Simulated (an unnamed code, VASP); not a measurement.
Si16B in VASP and in the unnamed code

```
Si B
1.0
     0.00000    5.43000    5.43000
     5.43000    0.00000    5.43000
     5.43000    5.43000    0.00000
Si B
16 1
Direct
  0.00000 0.00000 0.00000
  0.12500 0.12500 0.12500
  0.00000 0.00000 0.50000
  0.12500 0.12500 0.62500
  0.00000 0.50000 0.00000
  0.12500 0.62500 0.12500
  0.00000 0.50000 0.50000
  0.12500 0.62500 0.62500
  0.50000 0.00000 0.00000
  0.62500 0.12500 0.12500
  0.50000 0.00000 0.50000
  0.62500 0.12500 0.62500
  0.50000 0.50000 0.00000
  0.62500 0.62500 0.12500
  0.50000 0.50000 0.50000
  0.62500 0.62500 0.62500
  0.36908 0.89007 0.86665
```

Alike in both runs: task relaxation of the atoms; functional PBE; k mesh 2 × 2 × 2; occupations fermi-dirac, width 0.05 eV; collinear spin.

```csv
,VASP,unnamed code
version,VASP 6.6.1,unnamed code
potentials or method,"VASP PAW PBE potentials, release 64 (Si, B)","scalar-relativistic, plane waves, PAW"
plane-wave cutoff (eV),520,420
valence electrons in the cell,67,67
```

```tsv
	VASP	unnamed code	unnamed code less VASP
net moment per atom (μB)	0.00	0.00	0.000
```

The unnamed code's warnings: filled band counts differ across k points, seeded moment not kept.

The k mesh is coarse, so the values compare programs but aren't converged.

Cost of the runs:

- unnamed code: 7.3 min of wall time on 1 thread of an AMD EPYC 7R43 (Zen 3), started by `dft run input.yaml --threads 1 --pin off --max-ram 3072MiB --backend cpu --events-out ev --progress --plain --runs-dir out`.

Each time is that of a single run on a shared host, so it is rough. The unnamed code's time covers its whole relaxation, of 15 steps. The unnamed code was a development build.
